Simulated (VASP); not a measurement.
Write the native input for VASP 6.6.1 that does the following.

```
Task                               : single point
Functional                         : PBE0
Potentials or basis                : VASP PAW PBE potentials, release 64 (Si, C)
Cutoff                             : 520 eV
k mesh                             : 1 × 1 × 1
Occupations                        : fermi-dirac, width 0.01 eV
Spin                               : no spin polarisation
Dipole correction                  : no
Grid for exact exchange (PRECFOCK) : Fast
Further INCAR settings             : LREAL = Auto; ALGO = Normal; EDIFF = 1e-06; NBANDS = 88
Share of exact exchange            : 0.25
```

Si16C17 (a cell with a defect):

```
Si C
1.0
    -4.37971    4.37971   -4.37971
     4.37971    4.37971    4.37971
     4.37971   -4.37971   -4.37971
Si C
16 17
Direct
  0.99385 0.99792 0.74547
  0.98768 0.25976 0.50836
  0.97782 0.49594 0.25608
  0.98389 0.73304 0.98913
  0.24142 0.97235 0.47669
  0.24319 0.14851 0.22829
  0.24372 0.50371 0.00815
  0.24269 0.75487 0.75091
  0.50454 0.99455 0.25192
  0.49304 0.24973 0.99201
  0.50423 0.51580 0.76423
  0.51170 0.77022 0.51978
  0.75727 0.01189 0.01161
  0.74212 0.25047 0.75205
  0.73837 0.50190 0.50182
  0.73759 0.74739 0.25036
  0.98256 0.97363 0.97982
  0.99594 0.25317 0.75983
  0.98701 0.50939 0.51171
  0.97649 0.73724 0.23834
  0.24296 0.00627 0.73709
  0.24404 0.31399 0.49642
  0.25194 0.53274 0.27471
  0.24683 0.75228 0.00534
  0.50357 0.00461 0.50280
  0.50339 0.24167 0.24305
  0.48653 0.49823 0.00186
  0.50030 0.76395 0.76489
  0.75543 0.00353 0.25808
  0.74456 0.25143 0.99862
  0.73469 0.49221 0.74467
  0.74279 0.74938 0.50041
  0.17804 0.36748 0.32858
```

The input as run:

POSCAR

```
Si16C17
1.0
   -4.3797050000      4.3797050000     -4.3797050000
    4.3797050000      4.3797050000      4.3797050000
    4.3797050000     -4.3797050000     -4.3797050000
Si C
16 17
Direct
   -0.0061520000     -0.0020797600      0.7454668300
   -0.0123227800      0.2597586400      0.5083579000
   -0.0221754600      0.4959422000      0.2560768000
   -0.0161124200      0.7330438500     -0.0108698800
    0.2414159800     -0.0276520600      0.4766906000
    0.2431876600      0.1485113200      0.2282850700
    0.2437160500      0.5037114500      0.0081488900
    0.2426901900      0.7548688600      0.7509119000
    0.5045438200     -0.0054500300      0.2519233400
    0.4930360600      0.2497340900     -0.0079933200
    0.5042269100      0.5157998200      0.7642317400
    0.5116984900      0.7702242300      0.5197829000
    0.7572709800      0.0118927600      0.0116149500
    0.7421225300      0.2504736000      0.7520509600
    0.7383662300      0.5019010000      0.5018163800
    0.7375915400      0.7473940300      0.2503571800
   -0.0174443400     -0.0263723100     -0.0201817200
   -0.0040556000      0.2531703100      0.7598321300
   -0.0129862100      0.5093941500      0.5117058100
   -0.0235099900      0.7372393900      0.2383399300
    0.2429615400      0.0062658800      0.7370917400
    0.2440389600      0.3139907600      0.4964196400
    0.2519408500      0.5327389300      0.2747115800
    0.2468297200      0.7522785100      0.0053383500
    0.5035747800      0.0046140900      0.5027966900
    0.5033938200      0.2416693800      0.2430537600
    0.4865327600      0.4982331000      0.0018607600
    0.5003041100      0.7639454500      0.7648889200
    0.7554275400      0.0035297600      0.2580786800
    0.7445578300      0.2514340700     -0.0013786400
    0.7346945400      0.4922074500      0.7446685300
    0.7427908500      0.7493767400      0.5004127600
    0.1780393200      0.3674786200      0.3285751100
```

INCAR.step1

```
PREC = Accurate
ENCUT = 520
EDIFF = 1E-5
ISMEAR = -1
SIGMA = 0.01
LREAL = Auto
LASPH = T
NELM = 120
ALGO = Normal
ISIF = 2
LWAVE = T
LCHARG = F
GGA = PE
NBANDS = 88
GGA_COMPAT = F
```

INCAR.step2

```
PREC = Accurate
ENCUT = 520
EDIFF = 1E-6
ISMEAR = -1
SIGMA = 0.01
LREAL = Auto
LASPH = T
NELM = 120
ALGO = Normal
ISIF = 2
LWAVE = F
LCHARG = F
GGA = PE
LHFCALC = T
AEXX = 0.25
PRECFOCK = Fast
ISTART = 1
NBANDS = 88
GGA_COMPAT = F
```

KPOINTS

```
regular mesh
0
Gamma
  1 1 1
```

Potentials or basis: VASP PAW PBE potentials, release 64 (Si, C).

Launch:

```bash
$ cat potpaw_PBE.64/Si/POTCAR potpaw_PBE.64/C/POTCAR > POTCAR
$ cp INCAR.step1 INCAR
$ mpirun -np 1 vasp_gam > vasp.out
$ cp INCAR.step2 INCAR
$ mpirun -np 1 vasp_gam > vasp.out
```

It gave:

```yaml
Pressure: -0.1 GPa
Largest_force: 0.283 eV/Å
Band_gap_on_the_k_mesh: 2.27 eV
```

Caveat: the k points lie up to 1.01 Å⁻¹ apart; the PAW data sets were made with another functional, which shifts forces and pressure a little.

Run time: 4.6 min on 1 thread of Intel Xeon 8481C, with other jobs on the host, peak memory 0.46 GiB.
